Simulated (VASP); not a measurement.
# Sb (Pm-3m) in VASP: further runs

The runs below take Sb through electric field gradients, with PBE.

All numbers are computed with VASP 6.6.1; they aren't measurements. Logs are shortened: lines on timing, memory, paths and dates and some standing lists are left out, and cuts for length are marked.

## 1. The cell of the first run

The structure is cubic, space group Pm-3m (No. 221). The conventional cell has a = 3.044 Å, b = 3.044 Å, c = 3.044 Å, α = 90.00°, β = 90.00°, γ = 90.00°. Sb (site symmetry m-3m) has 6 Sb at 3.04 Å within 4.0 Å.

## 2. Electric field gradients, PBE (volume scaled by 0.9405)

Contents of INCAR:

```
PREC = Accurate ; ENCUT = 520
EDIFF = 1E-8 ; ISMEAR = -1
SIGMA = 0.05 ; LREAL = False
LASPH = True ; NELM = 80
ALGO = Normal ; ISIF = 2
LWAVE = False ; LCHARG = False
GGA = PE ; LEFG = True
NBANDS = 8
```

Contents of KPOINTS:

```
regular mesh
0
Gamma
  13 13 13
```

Contents of POSCAR:

```
Sb
1.0
    3.0442693409      0.0000000000      0.0000000000
    0.0000000000      3.0442693409      0.0000000000
    0.0000000000      0.0000000000      3.0442693409
Sb
1
Direct
    0.0000000000      0.0000000000      0.0000000000
```

Potentials or basis: VASP PAW PBE potentials, release 64 (Sb).

Command:

```sh
$ cat potpaw_PBE.64/Sb/POTCAR > POTCAR
$ mpirun -np 1 vasp_std > vasp.out
```

OUTCAR:

```text
PREC = Accurate
   ENCUT = 520
   EDIFF = 1E-8
   ISMEAR = -1
   LREAL = False
   LASPH = True
   NELM = 80
   ISIF = 2
   GGA = PE

 ion  position               nearest neighbor table
   1  0.000  0.000  0.000-

  LATTYP: Found a simple cubic cell.
 ALAT       =     3.0442693409

  Lattice vectors:

 A1 = (   3.0442693409,   0.0000000000,   0.0000000000)
 A2 = (   0.0000000000,   3.0442693409,   0.0000000000)
 A3 = (   0.0000000000,   0.0000000000,   3.0442693409)

Analysis of symmetry for initial positions (statically):
=====================================================================
 Subroutine PRICEL returns:
 Original cell was already a primitive cell.

 Routine SETGRP: Setting up the symmetry group for a
 simple cubic supercell.

 Subroutine GETGRP returns: Found 48 space group operations
 (whereof 48 operations were pure point group operations)
 out of a pool of 48 trial point group operations.

The static configuration has the point symmetry O_h .

Analysis of symmetry for dynamics (positions and initial velocities):
=====================================================================
 Subroutine PRICEL returns:
 Original cell was already a primitive cell.

 Routine SETGRP: Setting up the symmetry group for a
 simple cubic supercell.

 Subroutine GETGRP returns: Found 48 space group operations
 (whereof 48 operations were pure point group operations)
 out of a pool of 48 trial point group operations.

The dynamic configuration has the point symmetry O_h .

 Subroutine INISYM returns: Found 48 space group operations
 (whereof 48 operations are pure point group operations),
 and found     1 'primitive' translations

----------------------------------------------------------------------------------------

                                     Primitive cell

  volume of cell :      28.2130

  direct lattice vectors                    reciprocal lattice vectors
     3.044269341  0.000000000  0.000000000     0.328486046  0.000000000  0.000000000
     0.000000000  3.044269341  0.000000000     0.000000000  0.328486046  0.000000000
     0.000000000  0.000000000  3.044269341     0.000000000  0.000000000  0.328486046

  length of vectors
     3.044269341  3.044269341  3.044269341     0.328486046  0.328486046  0.328486046

  position of ions in fractional coordinates (direct lattice)
     0.000000000  0.000000000  0.000000000

  ion indices of the primitive-cell ions
   primitive index   ion index
                 1           1

----------------------------------------------------------------------------------------

 KPOINTS: regular mesh

Automatic generation of k-mesh.
 Grid dimensions read from file:
 generate k-points for:   13   13   13

 Generating k-lattice:

  Cartesian coordinates                     Fractional coordinates (reciprocal lattice)
     0.025268157  0.000000000  0.000000000     0.076923077  0.000000000  0.000000000
     0.000000000  0.025268157  0.000000000     0.000000000  0.076923077  0.000000000
     0.000000000  0.000000000  0.025268157     0.000000000  0.000000000  0.076923077

  Length of vectors
     0.025268157  0.025268157  0.025268157

  Shift w.r.t. Gamma in fractional coordinates (k-lattice)
     0.000000000  0.000000000  0.000000000

 Subroutine IBZKPT returns following result:
 ===========================================

 Found     84 irreducible k-points:

 Following reciprocal coordinates:
            Coordinates               Weight
  0.000000  0.000000  0.000000      1.000000
  0.076923  0.000000  0.000000      6.000000
  0.153846  0.000000  0.000000      6.000000
  0.230769  0.000000  0.000000      6.000000
  0.307692  0.000000  0.000000      6.000000
  0.384615  0.000000  0.000000      6.000000
[... 16 lines left out ...]
  0.307692  0.307692  0.000000     12.000000
  0.384615  0.307692  0.000000     24.000000
 [... further k-points ...]
   k-points           NKPTS =     84   k-points in BZ     NKDIM =     84   number of bands    NBANDS=      8
   number of dos      NEDOS =    301   number of ions     NIONS =      1
   total plane-waves  NPLWV =  13824
   dimension x,y,z NGX =    24 NGY =   24 NGZ =   24
   dimension x,y,z NGXF=    48 NGYF=   48 NGZF=   48
   ions per type =               1
   NGX,Y,Z   is equivalent  to a cutoff of  13.11, 13.11, 13.11 a.u.
   NGXF,Y,Z  is equivalent  to a cutoff of  26.21, 26.21, 26.21 a.u.
 SYSTEM =  unknown system
   PREC   = accura    normal or accurate (medium, high low for compatibility)
   ISTART =      0    job   : 0-new  1-cont  2-samecut
   ICHARG =      2    charge: 1-file 2-atom 10-const
   ISPIN  =      1    spin polarized calculation?
   LNONCOLLINEAR =      F non collinear calculations
   LSORBIT =      F    spin-orbit coupling
   LASPH  =      T    aspherical Exc in radial PAW
   ENCUT  =  520.0 eV  38.22 Ry    6.18 a.u.   5.66  5.66  5.66*2*pi/ulx,y,z
   NELM   =     80;   NELMIN=  2; NELMDL= -5     # of ELM steps
   EDIFF  = 0.1E-07   stopping-criterion for ELM
   LREAL  =      F    real-space projection
   EDIFFG = 0.1E-06   stopping-criterion for IOM
   NSW    =      0    number of steps for IOM
   IBRION =     -1    ionic relax: 0-MD 1-quasi-New 2-CG
   NFREE  =      0    steps in history (QN), initial steepest desc. (CG)
   ISIF   =      2    stress and relaxation
   ISYM   =      2    0-nonsym 1-usesym 2-fastsym
   POTIM  = 0.5000    time-step for ionic-motion
   TEBEG  =    0.0;   TEEND  =   0.0 temperature during run
   PSTRESS=    0.0 pullay stress
   NELECT =       5.0000    total number of electrons
   NUPDOWN=      -1.0000    fix difference up-down
   EMIN   =  10.00;   EMAX   =-10.00  energy-range for DOS
   EFERMI =   0.00;   METHOD = LEGACY
   ISMEAR =    -1;   SIGMA  =   0.05  broadening in eV -4-tet -1-fermi 0-gaus
   EFERMI_NEDOS =   21; number of points for ismear=-14 and -15
   IALGO  =     38    algorithm
   IMIX   =      4    mixing-type and parameters
     AMIX     =   0.40;   BMIX     =  1.00
     AMIX_MAG =   1.60;   BMIX_MAG =  1.00
  volume/ion in A,a.u.               =      28.21       190.39
  Fermi-wavevector in a.u.,A,eV,Ry     =   0.919564  1.737723 11.505048  0.845597
  Thomas-Fermi vector in A             =   2.044771
   LORBIT       =      0    0 simple, 1 ext, 2 COOP (PROOUT), +10 PAW based schemes
   GGA     = PE    functional components
   LHFCALC =     F    Hartree Fock is set to
   AEXX    =    0.0000 exact exchange contribution
   IVDW    =     0    specifies the selected vdW correction
   LEPSILON=     F    determine dielectric tensor
   LRPA    =     F    only Hartree local field effects (RPA)
 non-spin polarized calculation
  energy-cutoff  :      520.00
  volume of cell :       28.21
 maximum number of plane-waves:       772
 NGX is ok and might be reduce to    24
   NGX = 11   NGY = 11   NGZ = 11

 number of electron       4.9999999 magnetization

 Free energy of the ion-electron system (eV)
  ---------------------------------------------------
  ext. energy  EPLUGINS =         0.00000000
  ---------------------------------------------------
  free energy    TOTEN  =        -4.08561931 eV

  energy without entropy =       -4.08321494  energy(sigma->0) =       -4.08441713

 E-fermi :   7.9105     XC(G=0):  -9.8643

 val. band max:        7.8709067264   @ k =   0.3077   0.2308   0.1538
 cond. band min:       7.9627589639   @ k =   0.3077   0.2308   0.2308
 fundamental gap:      0.0918522375
 Fermi energy:         7.9105243883

 k-point     1 :       0.0000    0.0000    0.0000
  band No.  band energies     occupation
      1      -4.9732      2.00000
      2      11.2659      0.00000
      3      11.2659      0.00000
      4      11.2659      0.00000
      5      14.8312      0.00000
      6      14.8312      0.00000
      7      16.4614      0.00000
      8      25.8064      0.00000

 k-point     2 :       0.0769    0.0000    0.0000
  band No.  band energies     occupation
      1      -4.8822      2.00000
      2      10.1265      0.00000
      3      11.3571      0.00000
      4      11.3571      0.00000
      5      14.9009      0.00000
      6      15.5284      0.00000
      7      17.0893      0.00000
      8      25.0311      0.00000

 k-point     3 :       0.1538    0.0000    0.0000
  band No.  band energies     occupation
      1      -4.6120      2.00000
      2       8.1627      0.01281
      3      11.6234      0.00000
      4      11.6234      0.00000
      5      15.1089      0.00000
      6      16.0533      0.00000
      7      19.0683      0.00000
      8      23.7324      0.00000

 k-point     4 :       0.2308    0.0000    0.0000
  band No.  band energies     occupation
      1      -4.1720      2.00000
      2       6.1975      2.00000
      3      12.0395      0.00000
      4      12.0395      0.00000
      5      15.4512      0.00000
      6      16.4904      0.00000
      7      21.3843      0.00000
      8      22.3953      0.00000

 k-point     5 :       0.3077    0.0000    0.0000
  band No.  band energies     occupation
      1      -3.5889      2.00000
      2       4.4157      2.00000
      3      12.5538      0.00000
      4      12.5538      0.00000
      5      15.9150      0.00000
      6      17.0360      0.00000
      7      21.1561      0.00000
      8      21.1561      0.00000

 k-point     6 :       0.3846    0.0000    0.0000
  band No.  band energies     occupation
      1      -2.9366      2.00000
      2       2.9444      2.00000
      3      13.0680      0.00000
      4      13.0680      0.00000
      5      16.4599      0.00000
      6      17.7122      0.00000
      7      20.1455      0.00000
      8      20.1455      0.00000

 k-point     7 :       0.4615    0.0000    0.0000
  band No.  band energies     occupation
      1      -2.4242      2.00000
      2       2.0172      2.00000
      3      13.4146      0.00000
      4      13.4146      0.00000
      5      16.9327      0.00000
      6      18.4278      0.00000
      7      19.4871      0.00000
      8      19.5473      0.00000
[... 133 lines left out ...]
 k-point    20 :       0.3077    0.2308    0.0000
  band No.  band energies     occupation
      1      -2.7832      2.00000
      2       5.1581      2.00000
      3       7.5468      1.99862
      4      13.3428      0.00000
      5      15.4052      0.00000
      6      17.2795      0.00000
      7      21.7244      0.00000
      8      21.8015      0.00000

 k-point    21 :       0.3846    0.2308    0.0000
  band No.  band energies     occupation
      1      -2.1256      2.00000
      2       3.6933      2.00000
      3       8.1034      0.04140
      4      13.8653      0.00000
      5      14.2205      0.00000
      6      17.8782      0.00000
      7      20.7282      0.00000
      8      20.9135      0.00000

 k-point    22 :       0.4615    0.2308    0.0000
  band No.  band energies     occupation
      1      -1.6059      2.00000
      2       2.7615      2.00000
      3       8.5136      0.00001
      4      13.4820      0.00000
      5      14.2190      0.00000
      6      18.5732      0.00000
      7      19.9578      0.00000
      8      20.1341      0.00000

 k-point    23 :       0.3077    0.3077    0.0000
  band No.  band energies     occupation
      1      -2.1936      2.00000
      2       5.4440      2.00000
      3       6.0029      2.00000
      4      13.8679      0.00000
      5      13.9140      0.00000
      6      17.7599      0.00000
      7      22.0925      0.00000
      8      22.1631      0.00000

 k-point    24 :       0.3846    0.3077    0.0000
  band No.  band energies     occupation
      1      -1.5286      2.00000
      2       4.2012      2.00000
      3       6.3169      2.00000
      4      12.6840      0.00000
      5      14.3945      0.00000
      6      18.4002      0.00000
      7      21.1480      0.00000
      8      21.4603      0.00000

 [... further k-points ...]
[... 5 lines left out ...]
  --------------------------------------------------------------------------------------
  -------------------------------------------------------------------------------------
  Total        0.7108001      0.7108001      0.7108001     -0.0000000     -0.0000000      0.0000000
  in kB       40.3653616     40.3653616     40.3653616     -0.0000000     -0.0000000      0.0000000
  external PRESSURE =      40.3653616 kB  Pullay stress =       0.0000000 kB

 VOLUME and BASIS-vectors are now :
 -----------------------------------------------------------------------------
  energy-cutoff  :      520.00
  volume of cell :       28.21
      direct lattice vectors                 reciprocal lattice vectors
     3.044269341  0.000000000  0.000000000     0.328486046  0.000000000  0.000000000
     0.000000000  3.044269341  0.000000000     0.000000000  0.328486046  0.000000000
     0.000000000  0.000000000  3.044269341     0.000000000  0.000000000  0.328486046

 POSITION                                       TOTAL-FORCE (eV/Angst)
 -----------------------------------------------------------------------------------
      0.00000      0.00000      0.00000         0.000000      0.000000      0.000000
 -----------------------------------------------------------------------------------
    total drift:                               -0.000000      0.000000      0.000000

  FREE ENERGIE OF THE ION-ELECTRON SYSTEM (eV)
  ---------------------------------------------------
  free  energy   TOTEN  =        -4.0856193127 eV

  energy  without entropy=       -4.0832149410  energy(sigma->0) =       -4.08441713

 Electric field gradients (V/A^2)
---------------------------------------------------------------------
 ion       V_xx      V_yy      V_zz      V_xy      V_xz      V_yz
---------------------------------------------------------------------
   1      -0.000    -0.000    -0.000    -0.000    -0.000    -0.000
---------------------------------------------------------------------

 Electric field gradients after diagonalization (V/A^2)
 (convention: |V_zz| > |V_xx| > |V_yy|)
----------------------------------------------------------------------
 ion       V_xx      V_yy      V_zz     asymmetry (V_yy - V_xx)/ V_zz
----------------------------------------------------------------------
   1      -0.000    -0.000    -0.000      -0.067
----------------------------------------------------------------------

           NMR quadrupolar parameters

 Cq : quadrupolar parameter    Cq=e*Q*V_zz/h
 eta: asymmetry parameters     (V_yy - V_xx)/ V_zz
 Q  : nuclear electric quadrupole moment in mb (millibarn)
----------------------------------------------------------------------
 ion       Cq(MHz)       eta       Q (mb)
----------------------------------------------------------------------
   1      -0.000      -0.067       1.000
----------------------------------------------------------------------
```

Run time: 4.3 s. Hardware: 1 thread of Intel Xeon 6975P-C (Granite Rapids), shared host; peak memory 0.14 GiB.

Results:

```yaml
Free_energy: -4.0856 eV
Pressure: 4.0 GPa
```

Caveat: without QUAD_EFG the Cq values of the log hold for a quadrupole moment of 1 mb, not for the nuclei; spin-orbit coupling is left out, which moves the levels of the heavy elements.

(Part 1 of 3 ends here.)
